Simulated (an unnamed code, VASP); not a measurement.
## AgCl in VASP and in the unnamed code

INCAR

```
  PREC = Accurate
  ENCUT = 520
  EDIFF = 1E-8
  ISMEAR = -1
  SIGMA = 0.01
  LREAL = False
  LASPH = True
  NELM = 60
  ALGO = Normal
  ISIF = 2
  LWAVE = False
  LCHARG = False
  GGA = PE
  LEFG = True
  NBANDS = 16
```

Contents of KPOINTS:

```
Automatic mesh
0
Gamma
  9 9 9
```

Contents of POSCAR:

```
AgCl
1.0
    3.4339730000     -0.0343397300     -0.0343397300
   -0.0343397300      3.4339730000     -0.0343397300
   -0.0343397300     -0.0343397300      3.4339730000
Ag Cl
1 1
Direct
    0.0000000000      0.0000000000      0.0000000000
    0.5000000000      0.5000000000      0.5000000000
```

Input for the unnamed code:

```yaml
crystal:
  lattice:
    - [3.433973, -0.03433973, -0.03433973]
    - [-0.03433973, 3.433973, -0.03433973]
    - [-0.03433973, -0.03433973, 3.433973]
  atoms:
    - { symbol: Ag, position: [0.0, 0.0, 0.0] }
    - { symbol: Cl, position: [0.5, 0.5, 0.5] }
kpoints:
  mp_grid: { grid: [9, 9, 9] }
scf:
  occupations: { method: fermi_dirac, width: 0.01 }
hamiltonian:
  xc: pbe
  pseudopotentials: { kind: all_electron, datasets: crystal }
output:
  forces: true
  stress: true
  eigenvalues: true
  efg: { contact_densities: true }
```

Change from the starting cell: equal xy, yz and zx shear strains of -2 %, crystal datasets.

Alike in both runs: task electric field gradients; functional PBE; k mesh 9 × 9 × 9; occupations fermi-dirac, width 0.01 eV; no spin polarisation.

|  | VASP | unnamed code |
| --- | --- | --- |
| version | VASP 6.6.1 | unnamed code |
| potentials or method | VASP PAW PBE potentials, release 64 (Ag, Cl), cutoff 520 eV | all-electron PAW with datasets made for the crystal, scalar-relativistic |

VASP gave:

| Quantity | Value |
| --- | --- |
| gap on the k mesh at the Fermi level (eV) | 0.55 |
| pressure (GPa) | -0.2 |
| traceless stress, the component that is largest in VASP (GPa) | -0.24 |
| size of Vzz on the site where it differs most (V/Å²) | 9.1 |

Q: Which values does the unnamed code return?

A: gap on the k mesh at the Fermi level (eV): 0.55; pressure (GPa): -0.1; traceless stress, the component that is largest in VASP (GPa): -0.24; size of Vzz on the site where it differs most (V/Å²): 8.3.

The unnamed code ran all-electron here, and VASP with PAW potentials.

Cost of the runs:

|  | VASP | unnamed code |
| --- | --- | --- |
| wall time | not given | 5.2 s |
| run on | 1 core | 1 thread |
| processor | AMD EPYC 7R13 (Zen 3) | Intel Xeon 6975P-C (Granite Rapids) |
| launch command | `mpirun -np 1 vasp_std > vasp.out` | `dft run input.yaml --threads 1 --pin off --max-ram 3072MiB --backend cpu --events-out ev --progress --plain --runs-dir out` |

Each run was timed once on a host shared with other jobs, which can slow it. A run may also have computed things that aren't shown. The unnamed code was a development build. These times show the scale of the cost.
